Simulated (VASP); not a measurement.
# TeO (C2/c) in VASP: single point with PBE

Aim: the single point of TeO with PBE.

Everything below comes from runs of VASP 6.6.1. Logs are shortened: lines on timing, memory, paths and dates and some standing lists are left out, and cuts for length are marked.

**1. The cell of the first run**

Symmetry: C2/c, No. 15, monoclinic system. The conventional cell has a = 6.022 Å, b = 4.280 Å, c = 5.566 Å, α = 90.00°, β = 90.16°, γ = 90.00°. Te (site symmetry -1) has 4 O at 2.31 Å within 3.1 Å. O (site symmetry 2) has 4 Te at 2.31 Å and 2 O at 2.78 Å within 3.1 Å.

**2. Single point, PBE**

Contents of INCAR:

```
  PREC = Accurate
  ENCUT = 600
  EDIFF = 1E-6
  ISMEAR = 0
  SIGMA = 0.1
  LREAL = F
  LASPH = T
  NELM = 120
  ALGO = Normal
  ISIF = 2
  LWAVE = F
  LCHARG = F
  GGA = PE
  NBANDS = 20
  GGA_COMPAT = F
```

Contents of KPOINTS:

```
Automatic mesh
0
Gamma
  6 6 4
```

Contents of POSCAR:

```
TeO
1.0
    2.9992078272     -2.1400785186      0.2677726419
    2.9992078272      2.1400785186      0.2677726419
   -0.5103048519      0.0000000000      5.5424298414
Te O
2 2
Direct
    0.0000000000      0.5000000000      0.0000000000
    0.5000000000      0.0000000000      0.5000000000
    0.5005387982      0.4994612018      0.2500000000
    0.4994612018      0.5005387982      0.7500000000
```

Potentials or basis: VASP PAW PBE potentials, release 64 (Te, O).

Started as:

```console
$ cat potpaw_PBE.64/Te/POTCAR potpaw_PBE.64/O/POTCAR > POTCAR
$ mpirun -np 1 vasp_std > vasp.out
```

OUTCAR:

```text
PREC = Accurate
   ENCUT = 600
   EDIFF = 1E-6
   ISMEAR = 0
   LREAL = F
   LASPH = T
   NELM = 120
   ISIF = 2
   GGA = PE

 ion  position               nearest neighbor table
   1  0.000  0.500  0.000-   3 2.31   4 2.31   4 2.31   3 2.31   2 3.51   2 3.51   2 3.51   2 3.51

   2  0.500  0.000  0.500-   4 2.31   3 2.31   4 2.31   3 2.31   1 3.51   1 3.51   1 3.51   1 3.51

   3  0.501  0.499  0.250-   2 2.31   1 2.31   2 2.31   1 2.31
   4  0.499  0.501  0.750-   1 2.31   2 2.31   2 2.31   1 2.31

  LATTYP: Found a base centered monoclinic cell.
 ALAT       =     6.0222752440
 B/A-ratio  =     0.7107209259
 C/A-ratio  =     0.9242142770
 COS(beta)  =    -0.0027685148

  Lattice vectors:

 A1 = (   2.9992078272,  -2.1400785186,   0.2677726419)
 A2 = (   2.9992078272,   2.1400785186,   0.2677726419)
 A3 = (  -0.5103048519,   0.0000000000,   5.5424298414)

Analysis of symmetry for initial positions (statically):
=====================================================================
 Subroutine PRICEL returns:
 Original cell was already a primitive cell.

 Routine SETGRP: Setting up the symmetry group for a
 base centered monoclinic supercell.

 Subroutine GETGRP returns: Found  4 space group operations
 (whereof  2 operations were pure point group operations)
 out of a pool of  4 trial point group operations.

The static configuration has the point symmetry S_2 .
 The point group associated with its full space group is C_2h.

Analysis of symmetry for dynamics (positions and initial velocities):
=====================================================================
 Subroutine PRICEL returns:
 Original cell was already a primitive cell.

 Routine SETGRP: Setting up the symmetry group for a
 base centered monoclinic supercell.

 Subroutine GETGRP returns: Found  4 space group operations
 (whereof  2 operations were pure point group operations)
 out of a pool of  4 trial point group operations.

The dynamic configuration has the point symmetry S_2 .
 The point group associated with its full space group is C_2h.

 Subroutine INISYM returns: Found  4 space group operations
 (whereof  2 operations are pure point group operations),
 and found     1 'primitive' translations

----------------------------------------------------------------------------------------

                                     Primitive cell

  volume of cell :      71.7335

  direct lattice vectors                    reciprocal lattice vectors
     2.999207827 -2.140078519  0.267772642     0.165351445 -0.233636287  0.015224305
     2.999207827  2.140078519  0.267772642     0.165351445  0.233636287  0.015224305
    -0.510304852  0.000000000  5.542429841    -0.015977322  0.000000000  0.178955210

  length of vectors
     3.694169168  3.694169168  5.565872761     0.286633555  0.286633555  0.179667031

  position of ions in fractional coordinates (direct lattice)
     0.000000000  0.500000000  0.000000000
     0.500000000  0.000000000  0.500000000
     0.500538798  0.499461202  0.250000000
     0.499461202  0.500538798  0.750000000

  ion indices of the primitive-cell ions
   primitive index   ion index
                 1           1
                 2           2
                 3           3
                 4           4

----------------------------------------------------------------------------------------

 KPOINTS: Automatic mesh

Automatic generation of k-mesh.
 Grid dimensions read from file:
 generate k-points for:    6    6    4

 Generating k-lattice:

  Cartesian coordinates                     Fractional coordinates (reciprocal lattice)
     0.027558574 -0.038939381  0.002537384     0.166666667  0.000000000 -0.000000000
     0.027558574  0.038939381  0.002537384     0.000000000  0.166666667 -0.000000000
    -0.003994331  0.000000000  0.044738802     0.000000000  0.000000000  0.250000000

  Length of vectors
     0.047772259  0.047772259  0.044916758

  Shift w.r.t. Gamma in fractional coordinates (k-lattice)
     0.000000000  0.000000000  0.000000000

 Subroutine IBZKPT returns following result:
 ===========================================

 Found     47 irreducible k-points:

 Following reciprocal coordinates:
            Coordinates               Weight
  0.000000  0.000000  0.000000      1.000000
  0.166667  0.000000  0.000000      4.000000
  0.333333  0.000000  0.000000      4.000000
  0.500000  0.000000  0.000000      2.000000
  0.166667  0.166667  0.000000      2.000000
  0.333333  0.166667  0.000000      4.000000
[... 16 lines left out ...]
 -0.333333  0.166667  0.250000      4.000000
 -0.166667  0.166667  0.250000      4.000000
 [... further k-points ...]
   k-points           NKPTS =     47   k-points in BZ     NKDIM =     47   number of bands    NBANDS=     20
   number of dos      NEDOS =    301   number of ions     NIONS =      4
   total plane-waves  NPLWV =  43200
   dimension x,y,z NGX =    30 NGY =   30 NGZ =   48
   dimension x,y,z NGXF=    60 NGYF=   60 NGZF=   96
   ions per type =               2   2
   NGX,Y,Z   is equivalent  to a cutoff of  13.50, 13.50, 14.34 a.u.
   NGXF,Y,Z  is equivalent  to a cutoff of  27.00, 27.00, 28.67 a.u.
 SYSTEM =  unknown system
   PREC   = accura    normal or accurate (medium, high low for compatibility)
   ISTART =      0    job   : 0-new  1-cont  2-samecut
   ICHARG =      2    charge: 1-file 2-atom 10-const
   ISPIN  =      1    spin polarized calculation?
   LNONCOLLINEAR =      F non collinear calculations
   LSORBIT =      F    spin-orbit coupling
   LASPH  =      T    aspherical Exc in radial PAW
   ENCUT  =  600.0 eV  44.10 Ry    6.64 a.u.   7.38  7.38 11.12*2*pi/ulx,y,z
   NELM   =    120;   NELMIN=  2; NELMDL= -5     # of ELM steps
   EDIFF  = 0.1E-05   stopping-criterion for ELM
   LREAL  =      F    real-space projection
   EDIFFG = 0.1E-04   stopping-criterion for IOM
   NSW    =      0    number of steps for IOM
   IBRION =     -1    ionic relax: 0-MD 1-quasi-New 2-CG
   NFREE  =      0    steps in history (QN), initial steepest desc. (CG)
   ISIF   =      2    stress and relaxation
   ISYM   =      2    0-nonsym 1-usesym 2-fastsym
   POTIM  = 0.5000    time-step for ionic-motion
   TEBEG  =    0.0;   TEEND  =   0.0 temperature during run
   PSTRESS=    0.0 pullay stress
   NELECT =      24.0000    total number of electrons
   NUPDOWN=      -1.0000    fix difference up-down
   EMIN   =  10.00;   EMAX   =-10.00  energy-range for DOS
   EFERMI =   0.00;   METHOD = LEGACY
   ISMEAR =     0;   SIGMA  =   0.10  broadening in eV -4-tet -1-fermi 0-gaus
   EFERMI_NEDOS =   21; number of points for ismear=-14 and -15
   IALGO  =     38    algorithm
   IMIX   =      4    mixing-type and parameters
     AMIX     =   0.40;   BMIX     =  1.00
     AMIX_MAG =   1.60;   BMIX_MAG =  1.00
  volume/ion in A,a.u.               =      17.93       121.02
  Fermi-wavevector in a.u.,A,eV,Ry     =   1.136505  2.147683 17.573872  1.291643
  Thomas-Fermi vector in A             =   2.273210
   LORBIT       =      0    0 simple, 1 ext, 2 COOP (PROOUT), +10 PAW based schemes
   GGA     = PE    functional components
   LHFCALC =     F    Hartree Fock is set to
   AEXX    =    0.0000 exact exchange contribution
   IVDW    =     0    specifies the selected vdW correction
   LEPSILON=     F    determine dielectric tensor
   LRPA    =     F    only Hartree local field effects (RPA)
 non-spin polarized calculation
 Gauss-broadening in eV      SIGMA  =   0.10
  energy-cutoff  :      600.00
  volume of cell :       71.73
 maximum number of plane-waves:      2418
 NGX is ok and might be reduce to    30
   NGX = 15   NGY = 15   NGZ = 23

 number of electron      24.0000004 magnetization

 Free energy of the ion-electron system (eV)
  ---------------------------------------------------
  ext. energy  EPLUGINS =         0.00000000
  ---------------------------------------------------
  free energy    TOTEN  =       -17.80403771 eV

  energy without entropy =      -17.80032842  energy(sigma->0) =      -17.80218307

 E-fermi :   7.2485     XC(G=0): -10.2739

 val. band max:        7.2252228517   @ k =  -0.1667   0.1667   0.2500
 cond. band min:       7.2778409161   @ k =   0.3333   0.0000   0.0000
 fundamental gap:      0.0526180645
 Fermi energy:         7.2485156300

 k-point     1 :       0.0000    0.0000    0.0000
  band No.  band energies     occupation
      1     -12.7118      2.00000
      2     -11.4733      2.00000
      3      -4.6999      2.00000
      4      -2.9087      2.00000
      5       1.0018      2.00000
      6       1.9471      2.00000
[... 12 lines left out ...]
     19      15.5464      0.00000
     20      16.8524      0.00000

 k-point     2 :       0.1667    0.0000    0.0000
  band No.  band energies     occupation
      1     -12.6178      2.00000
      2     -11.4225      2.00000
      3      -4.6259      2.00000
      4      -3.2539      2.00000
      5       1.0612      2.00000
      6       1.9731      2.00000
[... 12 lines left out ...]
     19      15.7061      0.00000
     20      16.3111      0.00000

 k-point     3 :       0.3333    0.0000    0.0000
  band No.  band energies     occupation
      1     -12.4152      2.00000
      2     -11.3176      2.00000
      3      -4.7372      2.00000
      4      -3.5432      2.00000
      5       1.2262      2.00000
      6       1.2462      2.00000
[... 12 lines left out ...]
     19      16.1545      0.00000
     20      16.4205      0.00000

 k-point     4 :       0.5000    0.0000    0.0000
  band No.  band energies     occupation
      1     -12.3052      2.00000
      2     -11.2635      2.00000
      3      -4.9599      2.00000
      4      -3.4569      2.00000
      5       0.8257      2.00000
      6       1.4777      2.00000
[... 12 lines left out ...]
     19      16.4426      0.00000
     20      17.5070      0.00000

 k-point     5 :       0.1667    0.1667    0.0000
  band No.  band energies     occupation
      1     -12.5564      2.00000
      2     -11.3827      2.00000
      3      -4.4543      2.00000
      4      -3.6886      2.00000
      5       1.3098      2.00000
      6       1.8984      2.00000
[... 12 lines left out ...]
     19      14.6005      0.00000
     20      15.5045      0.00000

 k-point     6 :       0.3333    0.1667    0.0000
  band No.  band energies     occupation
      1     -12.3697      2.00000
      2     -11.2829      2.00000
      3      -4.5799      2.00000
      4      -3.8739      2.00000
      5       0.8057      2.00000
      6       1.0993      2.00000
[... 12 lines left out ...]
     19      14.4754      0.00000
     20      16.1220      0.00000

 k-point     7 :       0.5000    0.1667    0.0000
  band No.  band energies     occupation
      1     -12.2386      2.00000
      2     -11.2222      2.00000
      3      -4.9307      2.00000
      4      -3.5840      2.00000
      5       0.3510      2.00000
      6       0.7641      2.00000
[... 12 lines left out ...]
     19      15.6617      0.00000
     20      16.1389      0.00000
[... 277 lines left out ...]
 k-point    20 :       0.1667    0.1667    0.2500
  band No.  band energies     occupation
      1     -12.4129      2.00000
      2     -11.5928      2.00000
      3      -4.2120      2.00000
      4      -3.6937      2.00000
      5       1.1720      2.00000
      6       1.7662      2.00000
[... 12 lines left out ...]
     19      15.3314      0.00000
     20      15.6657      0.00000

 k-point    21 :       0.3333    0.1667    0.2500
  band No.  band energies     occupation
      1     -12.2349      2.00000
      2     -11.4724      2.00000
      3      -4.5153      2.00000
      4      -3.7326      2.00000
      5       0.6405      2.00000
      6       1.2091      2.00000
[... 12 lines left out ...]
     19      15.3344      0.00000
     20      16.5978      0.00000

 k-point    22 :       0.5000    0.1667    0.2500
  band No.  band energies     occupation
      1     -12.1125      2.00000
      2     -11.3950      2.00000
      3      -4.8461      2.00000
      4      -3.4981      2.00000
      5       0.2631      2.00000
      6       0.7016      2.00000
[... 12 lines left out ...]
     19      15.8746      0.00000
     20      16.5998      0.00000

 k-point    23 :      -0.3333    0.1667    0.2500
  band No.  band energies     occupation
      1     -12.1821      2.00000
      2     -11.4459      2.00000
      3      -4.6235      2.00000
      4      -3.5381      2.00000
      5       0.3369      2.00000
      6       0.7695      2.00000
[... 12 lines left out ...]
     19      16.1645      0.00000
     20      17.5717      0.00000

 k-point    24 :      -0.1667    0.1667    0.2500
  band No.  band energies     occupation
      1     -12.3639      2.00000
      2     -11.5674      2.00000
      3      -4.3528      2.00000
      4      -3.4584      2.00000
      5       0.5350      2.00000
      6       1.7336      2.00000
[... 12 lines left out ...]
     19      15.8820      0.00000
     20      16.4634      0.00000

 [... further k-points ...]

------------------------ aborting loop because EDIFF is reached ----------------------------------------

  FORCE on cell =-STRESS in cart. coord.  units (eV):
  Direction    XX          YY          ZZ          XY          YZ          ZX
  --------------------------------------------------------------------------------------
  -------------------------------------------------------------------------------------
  Total       -0.3094302     -0.2457909     -0.3987378      0.0000000      0.0000000      0.0544746
  in kB       -6.9111666     -5.4897735     -8.9058634      0.0000000      0.0000000      1.2166977
  external PRESSURE =      -7.1022678 kB  Pullay stress =       0.0000000 kB

 VOLUME and BASIS-vectors are now :
 -----------------------------------------------------------------------------
  energy-cutoff  :      600.00
  volume of cell :       71.73
      direct lattice vectors                 reciprocal lattice vectors
     2.999207827 -2.140078519  0.267772642     0.165351445 -0.233636287  0.015224305
     2.999207827  2.140078519  0.267772642     0.165351445  0.233636287  0.015224305
    -0.510304852  0.000000000  5.542429841    -0.015977322  0.000000000  0.178955210

 POSITION                                       TOTAL-FORCE (eV/Angst)
 -----------------------------------------------------------------------------------
      1.49960      1.07004      0.13389        -0.000000     -0.000000      0.000000
      1.24445     -1.07004      2.90510        -0.000000     -0.000000      0.000000
      2.87163     -0.00231      1.65338        -0.000000      0.000222     -0.000000
      2.61648      0.00231      4.42460         0.000000     -0.000222     -0.000000
 -----------------------------------------------------------------------------------
    total drift:                               -0.000000     -0.000000      0.000000

  FREE ENERGIE OF THE ION-ELECTRON SYSTEM (eV)
  ---------------------------------------------------
  free  energy   TOTEN  =       -17.8040377130 eV

  energy  without entropy=      -17.8003284224  energy(sigma->0) =      -17.80218307
```

Wall time 2.9 min (1 thread of Intel Xeon 8259CL, shared host); peak memory 0.24 GiB.

What came out:

```
Free energy            : -17.8040 eV
Pressure               : -0.7 GPa
Band gap on the k mesh : zero (bands 12 and 13 overlap by 0.67 eV)
```

Stress tensor (GPa, compression positive):
```
-0.69  0.00  0.12
 0.00 -0.55  0.00
 0.12  0.00 -0.89
```

Caveat: spin-orbit coupling is left out, which moves the levels of the heavy elements.

The gap in the log of VASP goes by the Fermi energy; the results here count the filled bands.